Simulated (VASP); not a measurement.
Write the native input for VASP 6.6.1 that does the following.

- Task: single point
- Functional: PBEsol
- Potentials or basis: VASP PAW PBE potentials, release 64 (Cd, Se)
- Cutoff: 400 eV
- k mesh: 6 × 6 × 1, shifted
- Occupations: gaussian, width 0.01 eV
- Spin: no spin polarisation
- Dipole correction: yes
- Further INCAR settings: ALGO = Normal; EDIFF = 1e-06; NBANDS = 16; NELMDL = -8

The structure of CdSe lies in POSCAR:

```
CdSe
1.0
    4.4131051849      0.0000000000      0.0000000000
   -2.2065525924      3.8218611997      0.0000000000
    0.0000000000      0.0000000000     24.6000000000
Cd Se
1 1
Direct
    0.3333333333      0.6666666667      0.3310589535
    0.6666666667      0.3333333333      0.3356077131
```

One way to write it, as run:

INCAR

```
SYSTEM = CdSe
ALGO     = Normal         ! electronic algorithm
DIPOL    = 0.5 0.5 0.333
EDIFF    = 1E-6           ! SCF threshold, eV
ENCUT    = 400            ! plane-wave cutoff, eV
GGA      = PS             ! functional
GGA_COMPAT= .FALSE.      
IDIPOL   = 3            
ISIF     = 2              ! what is computed and relaxed
ISMEAR   = 0              ! smearing method
LASPH    = .TRUE.         ! aspherical terms in the spheres
LCHARG   = .FALSE.        ! write CHGCAR
LDIPOL   = .TRUE.       
LREAL    = .FALSE.        ! projectors in reciprocal space
LWAVE    = .FALSE.        ! write WAVECAR
NBANDS   = 16             ! bands
NELM     = 120            ! most SCF steps
NELMDL   = -8           
PREC     = Accurate       ! precision mode
SIGMA    = 0.01           ! smearing width, eV
```

KPOINTS

```
Automatic mesh
0
Gamma
  6 6 1
  0 0 0.5
```

Potentials or basis: VASP PAW PBE potentials, release 64 (Cd, Se).

Command:

```bash
$ cat potpaw_PBE.64/Cd/POTCAR potpaw_PBE.64/Se/POTCAR > POTCAR
$ mpirun -np 1 vasp_std > vasp.out
```

It gave:

```json
{
 "Largest force": "0.013 eV/Å",
 "Band gap on the k mesh": "1.09 eV (least direct gap 1.11 eV)"
}
```

Caveat: the PAW data sets were made with another functional, which shifts forces and pressure a little.

Wall time 110 s on 1 thread of Intel Xeon 8481C (shared host), peak memory 0.37 GiB.
